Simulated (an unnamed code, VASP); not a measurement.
**CaB26P27: VASP beside the unnamed code**

```xyz
54
Lattice="0.0000 6.8070 6.8070 6.8070 0.0000 6.8070 6.8070 6.8070 0.0000" Properties=species:S:1:pos:R:3 pbc="T T T"
Ca    0.0000    0.0000    0.0000
B     2.2690    2.2690    0.0000
B     4.5380    4.5380    0.0000
B     2.2690    0.0000    2.2690
B     4.5380    2.2690    2.2690
B     6.8070    4.5380    2.2690
B     4.5380    0.0000    4.5380
B     6.8070    2.2690    4.5380
B     9.0760    4.5380    4.5380
B     0.0000    2.2690    2.2690
B     2.2690    4.5380    2.2690
B     4.5380    6.8070    2.2690
B     2.2690    2.2690    4.5380
B     4.5380    4.5380    4.5380
B     6.8070    6.8070    4.5380
B     4.5380    2.2690    6.8070
B     6.8070    4.5380    6.8070
B     9.0760    6.8070    6.8070
B     0.0000    4.5380    4.5380
B     2.2690    6.8070    4.5380
B     4.5380    9.0760    4.5380
B     2.2690    4.5380    6.8070
B     4.5380    6.8070    6.8070
B     6.8070    9.0760    6.8070
B     4.5380    4.5380    9.0760
B     6.8070    6.8070    9.0760
B     9.0760    9.0760    9.0760
P     1.1345    1.1345    1.1345
P     3.4035    3.4035    1.1345
P     5.6725    5.6725    1.1345
P     3.4035    1.1345    3.4035
P     5.6725    3.4035    3.4035
P     7.9415    5.6725    3.4035
P     5.6725    1.1345    5.6725
P     7.9415    3.4035    5.6725
P    10.2105    5.6725    5.6725
P     1.1345    3.4035    3.4035
P     3.4035    5.6725    3.4035
P     5.6725    7.9415    3.4035
P     3.4035    3.4035    5.6725
P     5.6725    5.6725    5.6725
P     7.9415    7.9415    5.6725
P     5.6725    3.4035    7.9415
P     7.9415    5.6725    7.9415
P    10.2105    7.9415    7.9415
P     1.1345    5.6725    5.6725
P     3.4035    7.9415    5.6725
P     5.6725   10.2105    5.6725
P     3.4035    5.6725    7.9415
P     5.6725    7.9415    7.9415
P     7.9415   10.2105    7.9415
P     5.6725    5.6725   10.2105
P     7.9415    7.9415   10.2105
P    10.2105   10.2105   10.2105
```

Alike in both runs: task electric field gradients; functional PBE; k mesh 3 × 3 × 3; occupations fermi-dirac, width 0.01 eV; collinear spin.

```csv
,VASP,unnamed code
version,VASP 6.6.1,unnamed code
potentials or method,"VASP PAW PBE potentials, release 64 (Ca_sv, B, P)","plane-wave PAW, scalar-relativistic"
plane-wave cutoff (eV),520,420
valence electrons in the cell,223,223
```

The unnamed code gave:

```
pressure (GPa)                                                : 10.0
rms of the force components (eV/Å)                            : 1.955
net moment per atom (μB)                                      : 0.02
size of the moment on the site where the two differ most (μB) : 0.14
size of Vzz on the site where it differs most (V/Å²)          : 57.3
```

Problem. Estimate VASP's values.

Solution. Pressure (GPa): 9.8; rms of the force components (eV/Å): 1.968; net moment per atom (μB): 0.02; size of the moment on the site where the two differ most (μB): 0.27; size of Vzz on the site where it differs most (V/Å²): 60.9.

Site moments also hang on the region over which each program counts them. Atom by atom the forces differ by 0.014 eV/Å (rms over components). With one functional, cell and mesh, what is left measures potentials, basis and numerics.

Run times:

|  | VASP | unnamed code |
| --- | --- | --- |
| wall time | not given | 243 s |
| run on | 1 MPI rank | 1 thread |
| processor | Intel Xeon Platinum 8481C (Sapphire Rapids) | Arm Neoverse V1 |
| GPUs | 1 NVIDIA H100 GPU | none |
| launch command | `mpirun -np 1 vasp_std > vasp.out` | `dft run input.yaml --threads 1 --pin off --max-ram 3072MiB --backend cpu --events-out ev --progress --plain --runs-dir out` |

Each run was timed once on a shared host, so it is rough. A time includes anything else that the run computed. The unnamed code was a development build. These times show the scale of the cost.
